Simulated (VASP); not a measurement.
# AlSiCN (P1) in VASP: single point with PBEsol

Aim: the single point of AlSiCN with PBEsol.

Everything below comes from runs of VASP 6.6.1. Logs are shortened: lines on timing, memory, paths and dates and some standing lists are left out, and cuts for length are marked.

## (1) The cell of the first run

The typed cell holds 8 atoms: a = 3.096 Å, b = 4.378 Å, c = 6.165 Å, α = 90.00°, β = 90.00°, γ = 90.00°.

## (2) Single point, PBEsol

INCAR

```
ALGO = Normal ; EDIFF = 1E-6
ENCUT = 520 ; GGA = PS
GGA_COMPAT = False ; ISIF = 2
ISMEAR = -1 ; LASPH = True
LCHARG = True ; LELF = True
LREAL = False ; LVHAR = True
LWAVE = False ; NBANDS = 26
NELM = 120 ; PREC = Accurate
SIGMA = 0.05
```

KPOINTS

```
k-points
0
Gamma
  4 3 2
```

POSCAR

```
AlSiCN
1.0
    2.1888610000     -2.1888610000      0.0000000000
    0.0000000000      0.0000000000      4.3777220000
   -4.3594620000     -4.3594620000      0.0000000000
Si N Al C
2 2 2 2
Direct
    0.9922220000      0.9819880000      0.0073740000
    0.4702330000      0.4872570000      0.2521420000
    0.9953650000      0.2498550000      0.7649330000
    0.4842120000      0.7229000000      0.4980360000
    0.9933420000      0.0107710000      0.5054740000
    0.5022000000      0.4984860000      0.7473830000
    0.9590800000      0.2429550000      0.2623620000
    0.4960920000      0.7327500000      0.0036770000
```

Potentials or basis: VASP PAW PBE potentials, release 64 (Si, N, Al, C).

Run with:

```
cat potpaw_PBE.64/Si/POTCAR potpaw_PBE.64/N/POTCAR potpaw_PBE.64/Al/POTCAR potpaw_PBE.64/C/POTCAR > POTCAR
mpirun -np 1 vasp_std > vasp.out
```

OUTCAR:

```text
EDIFF = 1E-6
   ENCUT = 520
   GGA = PS
   ISIF = 2
   ISMEAR = -1
   LASPH = True
   LREAL = False
   NELM = 120
   PREC = Accurate

 ion  position               nearest neighbor table
   1  0.992  0.982  0.007-   8 1.88   3 1.90   8 1.90   7 1.95   2 3.03   6 3.06   2 3.06   5 3.07
                             6 3.09   2 3.09   5 3.10   2 3.13   6 3.16   6 3.19
   2  0.470  0.487  0.252-   4 1.83   7 1.85   8 1.87   7 1.91   5 2.99   1 3.03   6 3.06   1 3.06
                             5 3.07   1 3.09   6 3.11   1 3.13   5 3.14   5 3.21
   3  0.995  0.250  0.765-   6 1.88   1 1.90   5 1.91   6 1.91
   4  0.484  0.723  0.498-   6 1.83   2 1.83   5 1.97   5 2.02
   5  0.993  0.011  0.505-   7 1.81   3 1.91   4 1.97   4 2.02   2 2.99   6 3.02   6 3.04   2 3.07
                             1 3.07   6 3.09   1 3.10   6 3.12   2 3.14   2 3.21
   6  0.502  0.498  0.747-   4 1.83   3 1.88   8 1.88   3 1.91   5 3.02   5 3.04   2 3.06   1 3.06
                             1 3.09   5 3.09   2 3.11   5 3.12   1 3.16   1 3.19
   7  0.959  0.243  0.262-   5 1.81   2 1.85   2 1.91   1 1.95
   8  0.496  0.733  0.004-   2 1.87   6 1.88   1 1.88   1 1.90

  LATTYP: Found a simple orthorhombic cell.
 ALAT       =     3.0955169123
 B/A-ratio  =     1.4142135624
 C/A-ratio  =     1.9916577617

  Lattice vectors:

 A1 = (   2.1888610000,  -2.1888610000,   0.0000000000)
 A2 = (   0.0000000000,   0.0000000000,   4.3777220000)
 A3 = (  -4.3594620000,  -4.3594620000,   0.0000000000)

Analysis of symmetry for initial positions (statically):
=====================================================================
 Subroutine PRICEL returns:
 Original cell was already a primitive cell.

 Routine SETGRP: Setting up the symmetry group for a
 simple orthorhombic supercell.

 Subroutine GETGRP returns: Found  1 space group operations
 (whereof  1 operations were pure point group operations)
 out of a pool of  8 trial point group operations.

The static configuration has the point symmetry C_1 .

Analysis of symmetry for dynamics (positions and initial velocities):
=====================================================================
 Subroutine PRICEL returns:
 Original cell was already a primitive cell.

 Routine SETGRP: Setting up the symmetry group for a
 simple orthorhombic supercell.

 Subroutine GETGRP returns: Found  1 space group operations
 (whereof  1 operations were pure point group operations)
 out of a pool of  8 trial point group operations.

The dynamic configuration has the point symmetry C_1 .

 Subroutine INISYM returns: Found  1 space group operations
[... 105 lines left out ...]
   ISYM   =      2    0-nonsym 1-usesym 2-fastsym
   POTIM  = 0.5000    time-step for ionic-motion
   TEBEG  =    0.0;   TEEND  =   0.0 temperature during run
   PSTRESS=    0.0 pullay stress
   NELECT =      32.0000    total number of electrons
   NUPDOWN=      -1.0000    fix difference up-down
   EMIN   =  10.00;   EMAX   =-10.00  energy-range for DOS
   EFERMI =   0.00;   METHOD = LEGACY
   ISMEAR =    -1;   SIGMA  =   0.05  broadening in eV -4-tet -1-fermi 0-gaus
   EFERMI_NEDOS =   21; number of points for ismear=-14 and -15
   IALGO  =     38    algorithm
   IMIX   =      4    mixing-type and parameters
     AMIX     =   0.40;   BMIX     =  1.00
     AMIX_MAG =   1.60;   BMIX_MAG =  1.00
  volume/ion in A,a.u.               =      10.44        70.48
  Fermi-wavevector in a.u.,A,eV,Ry     =   1.188908  2.246711 19.231879  1.413503
  Thomas-Fermi vector in A             =   2.325028
   LORBIT       =      0    0 simple, 1 ext, 2 COOP (PROOUT), +10 PAW based schemes
   GGA     = PS    functional components
   LHFCALC =     F    Hartree Fock is set to
   AEXX    =    0.0000 exact exchange contribution
   IVDW    =     0    specifies the selected vdW correction
   LEPSILON=     F    determine dielectric tensor
   LRPA    =     F    only Hartree local field effects (RPA)
 non-spin polarized calculation
  energy-cutoff  :      520.00
  volume of cell :       83.55
 maximum number of plane-waves:      2268
 NGX is ok and might be reduce to    24
   NGX = 11   NGY = 17   NGZ = 23

 number of electron      31.9999999 magnetization

 Free energy of the ion-electron system (eV)
  ---------------------------------------------------
  ext. energy  EPLUGINS =         0.00000000
  ---------------------------------------------------
  free energy    TOTEN  =       -61.87629114 eV

  energy without entropy =      -61.87629112  energy(sigma->0) =      -61.87629113

 E-fermi :   8.1285     XC(G=0): -11.2949

 val. band max:        7.3190203199   @ k =   0.0000   0.0000   0.5000
 cond. band min:       8.9378003128   @ k =   0.5000   0.0000   0.0000
 fundamental gap:      1.6187799929
 Fermi energy:         8.1285027441

 k-point     1 :       0.0000    0.0000    0.0000
  band No.  band energies     occupation
      1      -8.6144      2.00000
      2      -6.9392      2.00000
      3      -5.3700      2.00000
      4      -3.2572      2.00000
      5       0.3483      2.00000
      6       1.4676      2.00000
[... 395 lines left out ...]
     25      17.0205      0.00000
     26      17.4250      0.00000

------------------------ aborting loop because EDIFF is reached ----------------------------------------

  FORCE on cell =-STRESS in cart. coord.  units (eV):
  Direction    XX          YY          ZZ          XY          YZ          ZX
  --------------------------------------------------------------------------------------
  -------------------------------------------------------------------------------------
  Total        0.0997236      1.6012290     -0.1876103      2.1504779      1.4582514      0.3989346
  in kB        1.9124018     30.7068155     -3.5978089     41.2397780     27.9649287      7.6503809
  external PRESSURE =       9.6738028 kB  Pullay stress =       0.0000000 kB

 VOLUME and BASIS-vectors are now :
 -----------------------------------------------------------------------------
  energy-cutoff  :      520.00
  volume of cell :       83.55
      direct lattice vectors                 reciprocal lattice vectors
     2.188861000 -2.188861000  0.000000000     0.228429306 -0.228429306  0.000000000
     0.000000000  0.000000000  4.377722000     0.000000000  0.000000000  0.228429306
    -4.359462000 -4.359462000  0.000000000    -0.114693052 -0.114693052  0.000000000

 POSITION                                       TOTAL-FORCE (eV/Angst)
 -----------------------------------------------------------------------------------
      2.13969     -2.20398      4.29887        -0.060849      0.012830      0.929997
     -0.06993     -2.12848      2.13308        -0.409215     -0.210450      0.308091
     -1.15598     -5.51341      1.09380         0.014778     -0.280100     -1.971049
     -1.11130     -3.23104      3.16466         0.593201      0.559091      1.016236
     -0.02931     -4.37788      0.04715        -1.267380     -1.113051     -2.671279
     -2.15894     -4.35743      2.18223        -0.462122      0.061402     -1.105277
      0.95554     -3.24305      1.06359         2.675021      1.432261      1.441758
      1.06985     -1.10191      3.20778        -1.083433     -0.461983      2.051523
 -----------------------------------------------------------------------------------
    total drift:                               -0.000005      0.000004      0.000273

  FREE ENERGIE OF THE ION-ELECTRON SYSTEM (eV)
  ---------------------------------------------------
  free  energy   TOTEN  =       -61.8762911385 eV

  energy  without entropy=      -61.8762911223  energy(sigma->0) =      -61.87629113
```

stdout:

```text
POSCAR found type information on POSCAR SiN AlC
 POSCAR found :  4 types and       8 ions
 scaLAPACK will be used
 -----------------------------------------------------------------------------
|                                                                             |
|                                                                             |
|     You enforced a specific xc type in the INCAR file but a different       |
|     I HOPE YOU KNOW WHAT YOU ARE DOING!                                     |
|                                                                             |
 -----------------------------------------------------------------------------

 LDA part: xc-table for (Slater+PW92), standard interpolation
 POSCAR, INCAR and KPOINTS ok, starting setup
 FFT: planning ... GRIDC
 FFT: planning ... GRID_SOFT
 FFT: planning ... GRID
 WAVECAR not read
 entering main loop
```

Wall time 28 s (1 thread of Intel Xeon (Emerald Rapids), shared host); peak memory 0.2 GiB.

Results:

| Property | Result |
| --- | --- |
| Free energy | -61.8763 eV |
| Pressure | 1.0 GPa |
| Largest force | 3.359 eV/Å |
| Band gap on the k mesh | 1.62 eV (least direct gap 1.92 eV) |

Forces in eV/Å, atoms in the order of the input:
```
Si  -0.061  0.013  0.930
Si  -0.409 -0.210  0.308
N    0.015 -0.280 -1.971
N    0.593  0.559  1.016
Al  -1.267 -1.113 -2.671
Al  -0.462  0.061 -1.105
C    2.675  1.432  1.442
C   -1.083 -0.462  2.052
```

Stress tensor (GPa, compression positive):
```
 0.19  4.12  0.77
 4.12  3.07  2.80
 0.77  2.80 -0.36
```

Levels at points of the mesh, in eV from the valence-band top:
```tsv
k point	band 14	band 15	band 16	band 17	band 18	band 19
(0.00, 0.00, 0.00)	-0.50	-0.23	-0.08	1.84	4.24	5.20
(0.50, 0.00, 0.00)	-2.73	-1.07	-0.92	1.62	1.70	5.00
(0.00, 0.00, 0.50)	-0.82	-0.70	0.00	3.24	4.01	5.45
(0.50, 0.00, 0.50)	-2.90	-2.13	-1.96	3.29	3.48	4.23
```

Caveat: the k points lie up to 0.51 Å⁻¹ apart; the PAW data sets were made with another functional, which shifts forces and pressure a little. A k mesh can miss the band edges.
